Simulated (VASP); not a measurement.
# BN (P6_3/mmc) in VASP: G0W0 quasiparticle levels with PBE

Aim: the G0W0 quasiparticle levels of BN with PBE.

Everything below comes from runs of VASP 6.6.1. Logs are shortened: lines on timing, memory, paths and dates and some standing lists are left out, and cuts for length are marked.

## (1) The cell of the first run

It takes space group P6_3/mmc (No. 194, hexagonal). The conventional cell has a = 2.500 Å, b = 2.500 Å, c = 6.584 Å, α = 90.00°, β = 90.00°, γ = 120.00°. Within 1.9 Å of B (site symmetry -6m2) lie 3 N at 1.44 Å. Within 1.9 Å of N (site symmetry -6m2) lie 3 B at 1.44 Å.

## (2) G0W0 quasiparticle levels, PBE

File POSCAR:

```
BN
1.0
    2.4995763990      0.0000000000      0.0000000000
   -1.2497881995      2.1646966602      0.0000000000
    0.0000000000      0.0000000000      6.5842429432
B N
2 2
Direct
    0.0000000000      0.0000000000      0.7500000000
    0.0000000000      0.0000000000      0.2500000000
    0.6666666667      0.3333333333      0.2500000000
    0.3333333333      0.6666666667      0.7500000000
```

File INCAR.step1:

```
SYSTEM = BN
PREC     = Accurate       ! precision mode
ENCUT    = 500            ! plane-wave cutoff, eV
EDIFF    = 1E-8           ! SCF threshold, eV
ISMEAR   = 0              ! smearing method
SIGMA    = 0.01           ! smearing width, eV
LREAL    = .FALSE.        ! projectors in reciprocal space
LASPH    = .TRUE.         ! aspherical terms in the spheres
NELM     = 60             ! most SCF steps
ALGO     = Normal         ! electronic algorithm
LWAVE    = .TRUE.         ! write WAVECAR
LCHARG   = .FALSE.        ! write CHGCAR
GGA      = PE             ! functional
```

File INCAR.step2:

```
SYSTEM = BN
PREC     = Accurate       ! precision mode
ENCUT    = 500            ! plane-wave cutoff, eV
EDIFF    = 1E-8           ! SCF threshold, eV
ISMEAR   = 0              ! smearing method
SIGMA    = 0.01           ! smearing width, eV
LREAL    = .FALSE.        ! projectors in reciprocal space
LASPH    = .TRUE.         ! aspherical terms in the spheres
NELM     = 1              ! most SCF steps
ALGO     = Exact          ! electronic algorithm
LWAVE    = .TRUE.         ! write WAVECAR
LCHARG   = .FALSE.        ! write CHGCAR
GGA      = PE             ! functional
NBANDS   = 65             ! bands
LOPTICS  = .TRUE.         ! frequency-dependent dielectric function
ISTART   = 1
```

File INCAR.step3:

```
SYSTEM = BN
PREC     = Accurate       ! precision mode
ENCUT    = 500            ! plane-wave cutoff, eV
EDIFF    = 1E-8           ! SCF threshold, eV
ISMEAR   = 0              ! smearing method
SIGMA    = 0.01           ! smearing width, eV
LREAL    = .FALSE.        ! projectors in reciprocal space
LASPH    = .TRUE.         ! aspherical terms in the spheres
ALGO     = EVGW0          ! electronic algorithm
LWAVE    = .FALSE.        ! write WAVECAR
LCHARG   = .FALSE.        ! write CHGCAR
GGA      = PE             ! functional
NELMGW   = 1            
NBANDS   = 65             ! bands
ENCUTGW  = 80.0           ! cutoff of the response function
NOMEGA   = 96             ! frequency points
PRECFOCK = Fast         
ISTART   = 1            
NBANDSGW = 16           
OMEGAMAX = 20
```

File KPOINTS:

```
regular mesh
0
G
  12 12 4
  0 0 0
```

Potentials or basis: VASP PAW PBE potentials, release 64 (B_GW, N_GW).

On the command line:

```console
> cat potpaw_PBE.64/B_GW/POTCAR potpaw_PBE.64/N_GW/POTCAR > POTCAR
> cp INCAR.step1 INCAR
> mpirun -np 1 vasp_std > vasp.out
> cp INCAR.step2 INCAR
> mpirun -np 1 vasp_std > vasp.out
> cp INCAR.step3 INCAR
> mpirun -np 1 vasp_std > vasp.out
```

OUTCAR:

```text
SYSTEM = BN
   PREC = Accurate
   ENCUT = 500
   EDIFF = 1E-8
   ISMEAR = 0
   LREAL = .FALSE.
   LASPH = .TRUE.
   GGA = PE
   NELMGW = 1
   ENCUTGW = 80.0
   PRECFOCK = Fast
   ISTART = 1

 ion  position               nearest neighbor table
   1  0.000  0.000  0.750-   4 1.44   4 1.44   4 1.44
   2  0.000  0.000  0.250-   3 1.44   3 1.44   3 1.44
   3  0.667  0.333  0.250-   2 1.44   2 1.44   2 1.44
   4  0.333  0.667  0.750-   1 1.44   1 1.44   1 1.44

  LATTYP: Found a hexagonal cell.
 ALAT       =     2.4995763990
 C/A-ratio  =     2.6341435076

  Lattice vectors:

 A1 = (   2.4995763990,   0.0000000000,   0.0000000000)
 A2 = (  -1.2497881995,   2.1646966602,   0.0000000000)
 A3 = (   0.0000000000,   0.0000000000,   6.5842429432)

Analysis of symmetry for initial positions (statically):
=====================================================================
 Subroutine PRICEL returns:
 Original cell was already a primitive cell.

 Routine SETGRP: Setting up the symmetry group for a
 hexagonal supercell.

 Subroutine GETGRP returns: Found 24 space group operations
 (whereof 12 operations were pure point group operations)
 out of a pool of 24 trial point group operations.

The static configuration has the point symmetry D_3d.
 The point group associated with its full space group is D_6h.

Analysis of symmetry for dynamics (positions and initial velocities):
=====================================================================
 Subroutine PRICEL returns:
 Original cell was already a primitive cell.

 Routine SETGRP: Setting up the symmetry group for a
 hexagonal supercell.

 Subroutine GETGRP returns: Found 24 space group operations
 (whereof 12 operations were pure point group operations)
 out of a pool of 24 trial point group operations.

The dynamic configuration has the point symmetry D_3d.
 The point group associated with its full space group is D_6h.

 Subroutine INISYM returns: Found 24 space group operations
 (whereof 12 operations are pure point group operations),
 and found     1 'primitive' translations

----------------------------------------------------------------------------------------

                                     Primitive cell

  volume of cell :      35.6262

  direct lattice vectors                    reciprocal lattice vectors
     2.499576399  0.000000000  0.000000000     0.400067788  0.230979245  0.000000000
    -1.249788199  2.164696660  0.000000000     0.000000000  0.461958490  0.000000000
     0.000000000  0.000000000  6.584242943     0.000000000  0.000000000  0.151877749

  length of vectors
     2.499576399  2.499576399  6.584242943     0.461958490  0.461958490  0.151877749

  position of ions in fractional coordinates (direct lattice)
     0.000000000  0.000000000  0.750000000
     0.000000000  0.000000000  0.250000000
     0.666666667  0.333333333  0.250000000
     0.333333333  0.666666667  0.750000000

  ion indices of the primitive-cell ions
   primitive index   ion index
                 1           1
                 2           2
                 3           3
                 4           4

----------------------------------------------------------------------------------------

 KPOINTS: regular mesh

Automatic generation of k-mesh.
 Grid dimensions read from file:
 generate k-points for:   12   12    4

 Generating k-lattice:

  Cartesian coordinates                     Fractional coordinates (reciprocal lattice)
     0.033338982  0.019248270  0.000000000     0.083333333  0.000000000  0.000000000
     0.000000000  0.038496541  0.000000000     0.000000000  0.083333333  0.000000000
     0.000000000  0.000000000  0.037969437     0.000000000  0.000000000  0.250000000

  Length of vectors
     0.038496541  0.038496541  0.037969437

  Shift w.r.t. Gamma in fractional coordinates (k-lattice)
     0.000000000  0.000000000  0.000000000

 Subroutine IBZKPT returns following result:
 ===========================================

 Found     57 irreducible k-points:

 Following reciprocal coordinates:
            Coordinates               Weight
  0.000000  0.000000  0.000000      1.000000
  0.083333  0.000000  0.000000      6.000000
  0.166667 -0.000000  0.000000      6.000000
  0.250000  0.000000  0.000000      6.000000
  0.333333  0.000000  0.000000      6.000000
  0.416667  0.000000  0.000000      6.000000
[... 16 lines left out ...]
  0.250000  0.000000  0.250000     12.000000
  0.333333  0.000000  0.250000     12.000000
 [... further k-points ...]
   k-points           NKPTS =     57   k-points in BZ     NKDIM =    576   number of bands    NBANDS=     65
   number of dos      NEDOS =    301   number of ions     NIONS =      4
   total plane-waves  NPLWV =  15552
   dimension x,y,z NGX =    18 NGY =   18 NGZ =   48
   dimension x,y,z NGXF=    36 NGYF=   36 NGZF=   96
   ions per type =               2   2
   NGX,Y,Z   is equivalent  to a cutoff of  11.97, 11.97, 12.12 a.u.
   NGXF,Y,Z  is equivalent  to a cutoff of  23.94, 23.94, 24.24 a.u.
 SYSTEM =  BN
   PREC   = accura    normal or accurate (medium, high low for compatibility)
   ISTART =      1    job   : 0-new  1-cont  2-samecut
   ICHARG =      0    charge: 1-file 2-atom 10-const
   ISPIN  =      1    spin polarized calculation?
   LNONCOLLINEAR =      F non collinear calculations
   LSORBIT =      F    spin-orbit coupling
   LASPH  =      T    aspherical Exc in radial PAW
   ENCUT  =  500.0 eV  36.75 Ry    6.06 a.u.   4.56  4.56 12.00*2*pi/ulx,y,z
   NELM   =     60;   NELMIN=  2; NELMDL=  0     # of ELM steps
   EDIFF  = 0.1E-07   stopping-criterion for ELM
   LREAL  =      F    real-space projection
   EDIFFG = 0.1E-06   stopping-criterion for IOM
   NSW    =      0    number of steps for IOM
   IBRION =     -1    ionic relax: 0-MD 1-quasi-New 2-CG
   NFREE  =      0    steps in history (QN), initial steepest desc. (CG)
   ISIF   =      0    stress and relaxation
   ISYM   =      3    0-nonsym 1-usesym 2-fastsym
   POTIM  = 0.5000    time-step for ionic-motion
   TEBEG  =    0.0;   TEEND  =   0.0 temperature during run
   PSTRESS=    0.0 pullay stress
   NELECT =      16.0000    total number of electrons
   NUPDOWN=      -1.0000    fix difference up-down
   EMIN   =  10.00;   EMAX   =-10.00  energy-range for DOS
   EFERMI =   0.00;   METHOD = LEGACY
   ISMEAR =     0;   SIGMA  =   0.01  broadening in eV -4-tet -1-fermi 0-gaus
   EFERMI_NEDOS =   21; number of points for ismear=-14 and -15
   IALGO  =     38    algorithm
   IMIX   =      4    mixing-type and parameters
     AMIX     =   0.40;   BMIX     =  1.00
     AMIX_MAG =   1.60;   BMIX_MAG =  1.00
  volume/ion in A,a.u.               =       8.91        60.10
  Fermi-wavevector in a.u.,A,eV,Ry     =   1.253695  2.369139 21.384956  1.571750
  Thomas-Fermi vector in A             =   2.387535
   LORBIT       =      0    0 simple, 1 ext, 2 COOP (PROOUT), +10 PAW based schemes
   GGA     = PE    functional components
   LHFCALC =     T    Hartree Fock is set to
   PRECFOCK=fast      Normal, Fast or Accurate (Low or Medium for compatibility)
   ENCUT4O =  -1.0   cutoff for four orbital integrals eV
   NKREDX  =     1    reduce k-point grid by
   NKREDY  =     1    reduce k-point grid by
   NKREDZ  =     1    reduce k-point grid by
   AEXX    =    1.0000 exact exchange contribution
   HFSCREEN=    0.0000 screening length (either q_TF or 0.3 A-1)
   HFSCREENC=   0.0000 screening length for correlation (either q_TF or 0.3 A-1)
   ENCUTFOCK=  -1.0 apply spherical cutoff to Coloumb kernel
   IVDW    =     0    specifies the selected vdW correction
   LEPSILON=     F    determine dielectric tensor
   LRPA    =     F    only Hartree local field effects (RPA)
   LRPAFORCE           =     F    calculate RPA forces
   ENCUTGW             =  80.0    cutoff for response function in eV
   ENCUTGWSOFT         =  64.0    soft cutoff for Coulomb kernel in GW response function in eV
   ENCUTLF             =  -1.0    cutoff for local field effects
   NELMGW              =     1    number of iterations in solving QP/BSE equation
   NELMHF              =     1    number of iterations in the inner HF iteration
   NKREDLFX            =     1    NKREDLFY  =   1   NKREDLFZ  =   1
 non-spin polarized calculation
 Gauss-broadening in eV      SIGMA  =   0.01
  energy-cutoff  :      500.00
  volume of cell :       35.63
 maximum number of plane-waves:       924
  NGX = 12; NGY = 12; NGZ = 32
   NGX =  9   NGY =  9   NGZ = 25
 maximum number of plane-waves:        66
 NGX is ok and might be reduce to    10

 QP shifts <psi_nk| G(iteration)W_0 |psi_nk>: iteration 1
 for sc-GW calculations column KS-energies equals QP-energies in previous step
 and V_xc(KS)=  KS-energies - (<T + V_ion + V_H > + <T+V_H+V_ion>^1  + <V_x>^1)

 k-point   1 :       0.0000    0.0000    0.0000
  band No.  KS-energies  QP-energies   sigma(KS)   V_xc(KS)     V^pw_x(r,r')   Z            occupation Imag(sigma)

      1     -15.4522     -16.9308     -18.0451     -15.9461     -26.6301       0.7044       2.0000       1.1461
      2     -15.1431     -16.6040     -18.3628     -16.2938     -26.8980       0.7061       2.0000       1.0662
      3      -3.8782      -4.9650     -13.8866     -12.3497     -18.2468       0.7071       2.0000       0.2419
      4      -1.6908      -2.5876     -15.6662     -14.4534     -19.5145       0.7394       2.0000       0.1000
      5       1.0752       0.5086     -18.8998     -18.1881     -22.6128       0.7962       2.0000       0.0496
      6       1.0752       0.5086     -18.8998     -18.1881     -22.6128       0.7962       2.0000       0.0496
[... 8 lines left out ...]
     15      14.9085      16.3496     -12.5937     -14.4547      -7.1841       0.7744       0.0000      -0.1548
     16      15.8412      17.6926     -12.6933     -15.1605      -6.1583       0.7504       0.0000      -0.6091

 k-point   2 :       0.0833    0.0000    0.0000
  band No.  KS-energies  QP-energies   sigma(KS)   V_xc(KS)     V^pw_x(r,r')   Z            occupation Imag(sigma)

      1     -15.3157     -16.8015     -18.0745     -15.9798     -26.6185       0.7093       2.0000       1.1362
      2     -15.0115     -16.4755     -18.3880     -16.3234     -26.8838       0.7091       2.0000       1.0585
      3      -3.6896      -4.7751     -13.9186     -12.3919     -18.2083       0.7110       2.0000       0.2263
      4      -1.5248      -2.4112     -15.6946     -14.4979     -19.4870       0.7407       2.0000       0.0959
      5       0.4955      -0.1453     -18.7145     -17.9036     -22.5105       0.7902       2.0000       0.0528
      6       0.5340      -0.1006     -18.7704     -17.9684     -22.5755       0.7912       2.0000       0.0527
[... 8 lines left out ...]
     15      15.3890      17.1846     -12.5746     -14.9759      -6.1944       0.7478       0.0000      -0.5400
     16      15.4320      16.9911     -12.6618     -14.6801      -7.2476       0.7725       0.0000      -0.1757
[... 421 lines left out ...]
 k-point  24 :       0.3333    0.0000    0.2500
  band No.  KS-energies  QP-energies   sigma(KS)   V_xc(KS)     V^pw_x(r,r')   Z            occupation Imag(sigma)

      1     -13.4242     -14.8939     -18.5830     -16.6060     -26.6381       0.7434       2.0000       1.0000
      2     -13.2687     -14.7198     -18.7571     -16.7984     -26.7919       0.7409       2.0000       0.9640
      3      -4.5473      -5.6006     -17.5807     -16.1427     -22.5476       0.7325       2.0000       0.1428
      4      -4.4284      -5.4737     -17.7105     -16.2879     -22.6634       0.7347       2.0000       0.1371
      5      -1.2018      -1.9725     -18.3346     -17.3422     -22.4958       0.7766       2.0000       0.0632
      6      -1.1562      -1.9181     -18.3743     -17.3939     -22.5318       0.7772       2.0000       0.0629
[... 8 lines left out ...]
     15      18.9035      20.1343     -10.3321     -11.9110      -4.8185       0.7796       0.0000      -0.3424
     16      20.0176      21.5007     -11.0232     -12.9317      -5.2499       0.7771       0.0000      -0.4442

 [... further k-points ...]
```

Wall time 29 min (1 thread of AMD EPYC 9R45 (Zen 5), shared host); peak memory 1.3 GiB.

Results:

```yaml
Quasiparticle_gap: 4.92 eV
Least_direct_quasiparticle_gap: 4.95 eV
Band_gap_of_the_starting_levels_on_the_mesh: 3.60 eV
Least_direct_gap_of_the_starting_levels_on_the_mesh: 3.63 eV
```

Caveat: bands, screening cutoff and mesh are small and nothing is extrapolated, so the quasiparticle values aren't converged.
